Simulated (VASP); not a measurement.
# GaP2 (Cmmm) in VASP: single point with PBE

Aim: the single point of GaP2 with PBE.

All numbers are computed with VASP 6.6.1; they aren't measurements. Logs are shortened: lines on timing, memory, paths and dates and some standing lists are left out, and cuts for length are marked.

## 1. The cell of the first run

The structure is orthorhombic, space group Cmmm (No. 65). Conventional cell: a = 4.618 Å, b = 4.632 Å, c = 5.398 Å, α = 90.00°, β = 90.00°, γ = 90.00°. Ga (site symmetry mmm) has 12 P at 2.94 to 3.73 Å and 4 Ga at 3.27 Å within 3.9 Å. P (site symmetry m2m) has 4 P at 2.31 to 2.32 Å and 2 Ga at 2.94 Å within 3.1 Å.

The cell was generated, and may not be a known phase.

## 2. Single point, PBE

File INCAR:

```
PREC = Accurate ; ENCUT = 500
EDIFF = 1E-6 ; ISMEAR = 0
SIGMA = 0.2 ; LREAL = F
LASPH = T ; NELM = 120
ALGO = Normal ; ISIF = 2
LWAVE = F ; LCHARG = F
GGA = PE ; NBANDS = 18
GGA_COMPAT = F
```

File KPOINTS:

```
Automatic mesh
0
Gamma
  6 6 3
```

File POSCAR:

```
GaP2
1.0
    2.3161694365     -2.3091857122      0.0000000000
    2.3161694365      2.3091857122      0.0000000000
    0.0000000000      0.0000000000      5.3978135173
Ga P
1 2
Direct
    0.5000000000      0.5000000000      0.5000000000
    0.2492252804      0.2492252804      0.0000000000
    0.7507747196      0.7507747196      0.0000000000
```

Potentials or basis: VASP PAW PBE potentials, release 64 (Ga_d, P).

Launch:

```sh
$ cat potpaw_PBE.64/Ga_d/POTCAR potpaw_PBE.64/P/POTCAR > POTCAR
$ mpirun -np 1 vasp_std > vasp.out
```

OUTCAR:

```text
PREC = Accurate
   ENCUT = 500
   EDIFF = 1E-6
   ISMEAR = 0
   LREAL = F
   LASPH = T
   NELM = 120
   ISIF = 2
   GGA = PE

 ion  position               nearest neighbor table
   1  0.500  0.500  0.500-   2 2.94   3 2.94   2 2.94   3 2.94
   2  0.249  0.249  0.000-   3 2.31   3 2.31   3 2.31   3 2.32   1 2.94   1 2.94
   3  0.751  0.751  0.000-   2 2.31   2 2.31   2 2.31   2 2.32   1 2.94   1 2.94

  LATTYP: Found a base centered orthorhombic cell.
 ALAT       =     4.6183714244
 B/A-ratio  =     1.0030243234
 C/A-ratio  =     1.1687699020

  Lattice vectors:

 A1 = (  -2.3161694365,  -2.3091857122,   0.0000000000)
 A2 = (   2.3161694365,  -2.3091857122,   0.0000000000)
 A3 = (   0.0000000000,   0.0000000000,   5.3978135173)

Analysis of symmetry for initial positions (statically):
=====================================================================
 Subroutine PRICEL returns:
 Original cell was already a primitive cell.

 Routine SETGRP: Setting up the symmetry group for a
 base centered orthorhombic supercell.

 Subroutine GETGRP returns: Found  8 space group operations
 (whereof  8 operations were pure point group operations)
 out of a pool of  8 trial point group operations.

The static configuration has the point symmetry D_2h.

Analysis of symmetry for dynamics (positions and initial velocities):
=====================================================================
 Subroutine PRICEL returns:
 Original cell was already a primitive cell.

 Routine SETGRP: Setting up the symmetry group for a
 base centered orthorhombic supercell.

 Subroutine GETGRP returns: Found  8 space group operations
 (whereof  8 operations were pure point group operations)
 out of a pool of  8 trial point group operations.

The dynamic configuration has the point symmetry D_2h.

 Subroutine INISYM returns: Found  8 space group operations
 (whereof  8 operations are pure point group operations),
 and found     1 'primitive' translations

----------------------------------------------------------------------------------------

                                     Primitive cell

  volume of cell :      57.7400

  direct lattice vectors                    reciprocal lattice vectors
     2.316169437 -2.309185712  0.000000000     0.215873671 -0.216526543  0.000000000
     2.316169437  2.309185712  0.000000000     0.215873671  0.216526543  0.000000000
     0.000000000  0.000000000  5.397813517     0.000000000  0.000000000  0.185260198

  length of vectors
     3.270623719  3.270623719  5.397813517     0.305753473  0.305753473  0.185260198

  position of ions in fractional coordinates (direct lattice)
     0.500000000  0.500000000  0.500000000
     0.249225280  0.249225280  0.000000000
     0.750774720  0.750774720  0.000000000

  ion indices of the primitive-cell ions
   primitive index   ion index
                 1           1
                 2           2
                 3           3

----------------------------------------------------------------------------------------

 KPOINTS: Automatic mesh

Automatic generation of k-mesh.
 Grid dimensions read from file:
 generate k-points for:    6    6    3

 Generating k-lattice:

  Cartesian coordinates                     Fractional coordinates (reciprocal lattice)
     0.035978945 -0.036087757  0.000000000     0.166666667  0.000000000  0.000000000
     0.035978945  0.036087757  0.000000000     0.000000000  0.166666667  0.000000000
     0.000000000  0.000000000  0.061753399     0.000000000  0.000000000  0.333333333

  Length of vectors
     0.050958912  0.050958912  0.061753399

  Shift w.r.t. Gamma in fractional coordinates (k-lattice)
     0.000000000  0.000000000  0.000000000

 Subroutine IBZKPT returns following result:
 ===========================================

 Found     26 irreducible k-points:

 Following reciprocal coordinates:
            Coordinates               Weight
  0.000000  0.000000  0.000000      1.000000
  0.166667 -0.000000  0.000000      4.000000
  0.333333 -0.000000  0.000000      4.000000
  0.500000 -0.000000  0.000000      2.000000
  0.166667  0.166667  0.000000      2.000000
  0.333333  0.166667  0.000000      4.000000
[... 16 lines left out ...]
  0.333333  0.333333  0.333333      4.000000
  0.500000  0.333333  0.333333      8.000000
 [... further k-points ...]
   k-points           NKPTS =     26   k-points in BZ     NKDIM =     26   number of bands    NBANDS=     18
   number of dos      NEDOS =    301   number of ions     NIONS =      3
   total plane-waves  NPLWV =  23040
   dimension x,y,z NGX =    24 NGY =   24 NGZ =   40
   dimension x,y,z NGXF=    48 NGYF=   48 NGZF=   80
   ions per type =               1   2
   NGX,Y,Z   is equivalent  to a cutoff of  12.20, 12.20, 12.32 a.u.
   NGXF,Y,Z  is equivalent  to a cutoff of  24.40, 24.40, 24.64 a.u.
 SYSTEM =  unknown system
   PREC   = accura    normal or accurate (medium, high low for compatibility)
   ISTART =      0    job   : 0-new  1-cont  2-samecut
   ICHARG =      2    charge: 1-file 2-atom 10-const
   ISPIN  =      1    spin polarized calculation?
   LNONCOLLINEAR =      F non collinear calculations
   LSORBIT =      F    spin-orbit coupling
   LASPH  =      T    aspherical Exc in radial PAW
   ENCUT  =  500.0 eV  36.75 Ry    6.06 a.u.   5.96  5.96  9.84*2*pi/ulx,y,z
   NELM   =    120;   NELMIN=  2; NELMDL= -5     # of ELM steps
   EDIFF  = 0.1E-05   stopping-criterion for ELM
   LREAL  =      F    real-space projection
   EDIFFG = 0.1E-04   stopping-criterion for IOM
   NSW    =      0    number of steps for IOM
   IBRION =     -1    ionic relax: 0-MD 1-quasi-New 2-CG
   NFREE  =      0    steps in history (QN), initial steepest desc. (CG)
   ISIF   =      2    stress and relaxation
   ISYM   =      2    0-nonsym 1-usesym 2-fastsym
   POTIM  = 0.5000    time-step for ionic-motion
   TEBEG  =    0.0;   TEEND  =   0.0 temperature during run
   PSTRESS=    0.0 pullay stress
   NELECT =      23.0000    total number of electrons
   NUPDOWN=      -1.0000    fix difference up-down
   EMIN   =  10.00;   EMAX   =-10.00  energy-range for DOS
   EFERMI =   0.00;   METHOD = LEGACY
   ISMEAR =     0;   SIGMA  =   0.20  broadening in eV -4-tet -1-fermi 0-gaus
   EFERMI_NEDOS =   21; number of points for ismear=-14 and -15
   IALGO  =     38    algorithm
   IMIX   =      4    mixing-type and parameters
     AMIX     =   0.40;   BMIX     =  1.00
     AMIX_MAG =   1.60;   BMIX_MAG =  1.00
  volume/ion in A,a.u.               =      19.25       129.88
  Fermi-wavevector in a.u.,A,eV,Ry     =   1.204551  2.276271 19.741270  1.450942
  Thomas-Fermi vector in A             =   2.340273
   LORBIT       =      0    0 simple, 1 ext, 2 COOP (PROOUT), +10 PAW based schemes
   GGA     = PE    functional components
   LHFCALC =     F    Hartree Fock is set to
   AEXX    =    0.0000 exact exchange contribution
   IVDW    =     0    specifies the selected vdW correction
   LEPSILON=     F    determine dielectric tensor
   LRPA    =     F    only Hartree local field effects (RPA)
 non-spin polarized calculation
 Gauss-broadening in eV      SIGMA  =   0.20
  energy-cutoff  :      500.00
  volume of cell :       57.74
 maximum number of plane-waves:      1492
   NGX = 11   NGY = 11   NGZ = 19

 number of electron      23.0000022 magnetization

 Free energy of the ion-electron system (eV)
  ---------------------------------------------------
  ext. energy  EPLUGINS =         0.00000000
  ---------------------------------------------------
  free energy    TOTEN  =       -12.83698412 eV

  energy without entropy =      -12.82199828  energy(sigma->0) =      -12.82949120

 E-fermi :   5.8449     XC(G=0): -10.1659

 val. band max:        5.7805269631   @ k =   0.5000   0.5000   0.3333
 cond. band min:       5.9681572049   @ k =   0.5000   0.3333   0.0000
 fundamental gap:      0.1876302417
 Fermi energy:         5.8448864861

 k-point     1 :       0.0000    0.0000    0.0000
  band No.  band energies     occupation
      1      -9.5266      2.00000
      2      -9.0293      2.00000
      3      -8.9184      2.00000
      4      -8.9097      2.00000
      5      -8.8933      2.00000
      6      -8.8551      2.00000
[... 10 lines left out ...]
     17      14.0755      0.00000
     18      14.1963      0.00000

 k-point     2 :       0.1667   -0.0000    0.0000
  band No.  band energies     occupation
      1      -9.2527      2.00000
      2      -9.0117      2.00000
      3      -8.9251      2.00000
      4      -8.9144      2.00000
      5      -8.8974      2.00000
      6      -8.7603      2.00000
[... 10 lines left out ...]
     17      12.4084      0.00000
     18      13.1543      0.00000

 k-point     3 :       0.3333   -0.0000    0.0000
  band No.  band energies     occupation
      1      -9.0112      2.00000
      2      -8.9649      2.00000
      3      -8.9441      2.00000
      4      -8.9230      2.00000
      5      -8.8995      2.00000
      6      -7.9217      2.00000
[... 10 lines left out ...]
     17      13.6406      0.00000
     18      14.4778      0.00000

 k-point     4 :       0.5000   -0.0000    0.0000
  band No.  band energies     occupation
      1      -8.9956      2.00000
      2      -8.9546      2.00000
      3      -8.9464      2.00000
      4      -8.9121      2.00000
      5      -8.8994      2.00000
      6      -6.2345      2.00000
[... 375 lines left out ...]
      4      -8.9167      2.00000
      5      -8.9048      2.00000
      6      -8.5899      2.00000
[... 10 lines left out ...]
     17      11.5691      0.00000
     18      13.8378      0.00000

 k-point    23 :       0.3333    0.3333    0.3333
  band No.  band energies     occupation
      1      -8.9741      2.00000
      2      -8.9475      2.00000
      3      -8.9356      2.00000
      4      -8.9125      2.00000
      5      -8.9116      2.00000
      6      -6.5060      2.00000
[... 10 lines left out ...]
     17      12.2729      0.00000
     18      12.7676      0.00000

 k-point    24 :       0.5000    0.3333    0.3333
  band No.  band energies     occupation
      1      -8.9821      2.00000
      2      -8.9560      2.00000
      3      -8.9325      2.00000
      4      -8.9121      2.00000
      5      -8.8867      2.00000
      6      -4.8776      2.00000
[... 10 lines left out ...]
     17      12.8935      0.00000
     18      14.0342      0.00000

 [... further k-points ...]

------------------------ aborting loop because EDIFF is reached ----------------------------------------

  FORCE on cell =-STRESS in cart. coord.  units (eV):
  Direction    XX          YY          ZZ          XY          YZ          ZX
  --------------------------------------------------------------------------------------
  -------------------------------------------------------------------------------------
  Total       -0.0569977     -0.0119850     -0.0171828      0.0000000      0.0000000      0.0000000
  in kB       -1.5815789     -0.3325604     -0.4767896      0.0000000      0.0000000      0.0000000
  external PRESSURE =      -0.7969763 kB  Pullay stress =       0.0000000 kB

 VOLUME and BASIS-vectors are now :
 -----------------------------------------------------------------------------
  energy-cutoff  :      500.00
  volume of cell :       57.74
      direct lattice vectors                 reciprocal lattice vectors
     2.316169437 -2.309185712  0.000000000     0.215873671 -0.216526543  0.000000000
     2.316169437  2.309185712  0.000000000     0.215873671  0.216526543  0.000000000
     0.000000000  0.000000000  5.397813517     0.000000000  0.000000000  0.185260198

 POSITION                                       TOTAL-FORCE (eV/Angst)
 -----------------------------------------------------------------------------------
      2.31617      0.00000      2.69891         0.000000      0.000000      0.000000
      1.15450      0.00000      0.00000         0.009520      0.000000      0.000000
      3.47784      0.00000      0.00000        -0.009520      0.000000      0.000000
 -----------------------------------------------------------------------------------
    total drift:                                0.000000      0.000000     -0.000000

  FREE ENERGIE OF THE ION-ELECTRON SYSTEM (eV)
  ---------------------------------------------------
  free  energy   TOTEN  =       -12.8369841242 eV

  energy  without entropy=      -12.8219982818  energy(sigma->0) =      -12.82949120
```

It took 13 s on 1 thread of Intel Xeon 8481C, shared host; peak memory 0.17 GiB.

What came out:

```
Free energy            : -12.8370 eV
Pressure               : -0.1 GPa
Largest force          : 0.010 eV/Å
Band gap on the k mesh : zero (an odd number of electrons rules out a gap without spin polarisation)
```

Forces on the atoms (eV/Å):
```
Ga   0.000  0.000  0.000
P    0.010  0.000  0.000
P   -0.010  0.000  0.000
```

Stress tensor (GPa, compression positive):
```
-0.16  0.00  0.00
 0.00 -0.03  0.00
 0.00  0.00 -0.05
```

Caveat: the k points lie up to 0.39 Å⁻¹ apart, too coarse for converged energies and pressures of a metal; an odd number of electrons without spin polarisation forces a metal; a magnetic or distorted state may lie lower.

The gap in the log of VASP goes by the Fermi energy; the results here count the filled bands.